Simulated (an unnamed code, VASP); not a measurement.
Ag: VASP beside the unnamed code

```
CELL_PARAMETERS angstrom
0.00000 2.00125 2.00125
2.00125 0.00000 2.00125
2.00125 2.00125 0.00000
ATOMIC_POSITIONS crystal
Ag 0.00000 0.00000 0.00000
```

Alike in both runs: task relaxation of cell and atoms; functional LDA; k mesh 18 × 18 × 18; occupations fermi-dirac, width 0.15 eV; no spin polarisation.

|  | VASP | unnamed code |
| --- | --- | --- |
| version | VASP 6.6.1 | unnamed code |
| potentials or method | VASP PAW LDA potentials, release 64 (Ag) | scalar-relativistic, plane waves, PAW |
| plane-wave cutoff (eV) | 600 | 420 |
| valence electrons in the cell | 11 | 19 |

|  | VASP | unnamed code | unnamed code less VASP |
| --- | --- | --- | --- |
| gap on the k mesh at the Fermi level, each at its own relaxed structure (eV) | none | none | - |
| relaxed volume (Å³/atom) | 16.04 | 16.03 | -0.008 |
| relaxed length of the cell vector where the two differ most in proportion (Å) | 2.831 | 2.830 | -0.0005 |

The unnamed code warns that its potentials were made for another functional, while VASP's fit it. LDA's correlation is that of Perdew and Zunger in VASP and of Perdew and Wang (1992) in the unnamed code. A gap of «none» marks a metal or a gap that the smearing closes. VASP's potentials hold 11 valence electrons a cell and the unnamed code's 19, so a difference there can come from the potentials and not from the codes.

Time and hardware:

|  | VASP | unnamed code |
| --- | --- | --- |
| wall time | not given | 2.4 s |
| run on | 1 core | 4 threads |
| processor | Intel Xeon 6975P-C (Granite Rapids) | Arm Neoverse V2 |
| launch command | `mpirun -np 1 vasp_std > vasp.out` | `dft run input.yaml --threads 4 --pin off --max-ram 10240MiB --backend cpu --events-out ev --progress --plain --runs-dir out` |

Each time is that of a single run on a shared host, so it is rough. The unnamed code's time covers its whole relaxation, of 4 steps. The unnamed code was a development build. These times show the scale of the cost.
